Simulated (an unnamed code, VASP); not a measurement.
# NbTlTe4: VASP beside the unnamed code

Contents of INCAR:

```
SYSTEM = NbTlTe4
PREC     = Accurate       ! precision mode
ENCUT    = 520            ! plane-wave cutoff, eV
EDIFF    = 1E-6           ! SCF threshold, eV
ISMEAR   = 0              ! smearing method
SIGMA    = 0.1            ! smearing width, eV
LREAL    = .False.        ! projectors in reciprocal space
LASPH    = .True.         ! aspherical terms in the spheres
NELM     = 60             ! most SCF steps
ALGO     = Normal         ! electronic algorithm
ISIF     = 2              ! what is computed and relaxed
LWAVE    = .False.        ! write WAVECAR
LCHARG   = .False.        ! write CHGCAR
GGA      = PE             ! functional
NBANDS   = 34             ! bands
```

The input KPOINTS:

```
Automatic mesh
0
Gamma
  4 4 4
  0 0 0
```

POSCAR

```
NbTlTe4
1.0
   -3.6229444100      3.6229444100      4.0624227900
    3.6229444100     -3.6229444100      4.0624227900
    3.6229444100      3.6229444100     -4.0624227900
Nb Tl Te
1 1 4
Direct
    0.3280586100      0.3280586100      0.0000000000
    0.8282390600      0.8282390600      0.0000000000
    0.0206702100      0.7079778000      0.6873075900
    0.0206702100      0.3333626200      0.3126924100
    0.7079778000      0.0206702100      0.6873075900
    0.3333626200      0.0206702100      0.3126924100
```

Input for the unnamed code:

```yaml
crystal:
  lattice:
    - [-3.62294441, 3.62294441, 4.06242279]
    - [3.62294441, -3.62294441, 4.06242279]
    - [3.62294441, 3.62294441, -4.06242279]
  atoms:
    - { symbol: Nb, position: [0.32805861, 0.32805861, 0.0] }
    - { symbol: Tl, position: [0.82823906, 0.82823906, 0.0] }
    - { symbol: Te, position: [0.02067021, 0.7079778, 0.68730759] }
    - { symbol: Te, position: [0.02067021, 0.33336262, 0.31269241] }
    - { symbol: Te, position: [0.7079778, 0.02067021, 0.68730759] }
    - { symbol: Te, position: [0.33336262, 0.02067021, 0.31269241] }
basis:
  ecutwfc: 420
kpoints:
  mp_grid: { grid: [4, 4, 4] }
hamiltonian:
  xc: pbe
scf:
  occupations: { method: gaussian, width: 0.1 }
  lower_state_search: "off"
output:
  forces: true
  stress: true
  eigenvalues: true
```

Alike in both runs: task single point; functional PBE; k mesh 4 × 4 × 4; occupations gaussian, width 0.1 eV; no spin polarisation.

|  | VASP | unnamed code |
| --- | --- | --- |
| version | VASP 6.6.1 | unnamed code |
| potentials or method | VASP PAW PBE potentials, release 64 (Nb_sv, Tl_d, Te) | scalar-relativistic, plane waves, PAW |
| plane-wave cutoff (eV) | 520 | 420 |
| valence electrons in the cell | 50 | 90 |

```tsv
	VASP	unnamed code	unnamed code less VASP
gap on the k mesh at the Fermi level (eV)	none	none	-
pressure (GPa)	3.5	3.5	+0.03
traceless stress, the component that is largest in VASP (GPa)	-7.05	-7.04	+0.009
rms of the force components (eV/Å)	1.615	1.617	+0.0012
```

Atom by atom the forces differ by 0.003 eV/Å (rms over components). A gap of «none» marks a metal or a gap that the smearing closes. The functional is the same, so the differences come from potentials, cutoffs and numerics. VASP's potentials hold 50 valence electrons a cell and the unnamed code's 90, so a difference there can come from the potentials and not from the codes.

Neither program's run includes spin-orbit coupling.

Cost of the runs:

|  | VASP | unnamed code |
| --- | --- | --- |
| wall time | not given | 10 s |
| run on | 1 core | 1 thread |
| processor | Intel Xeon 8259CL | AMD EPYC 7B13 (Zen 3) |
| launch command | `mpirun -np 1 vasp_std > vasp.out` | `dft run input.yaml --threads 1 --pin off --max-ram 2560MiB --backend cpu --events-out ev --progress --plain --runs-dir out` |

Each run was timed once on a shared host, so it is rough. A run may also have computed things that aren't shown. The unnamed code was a development build.
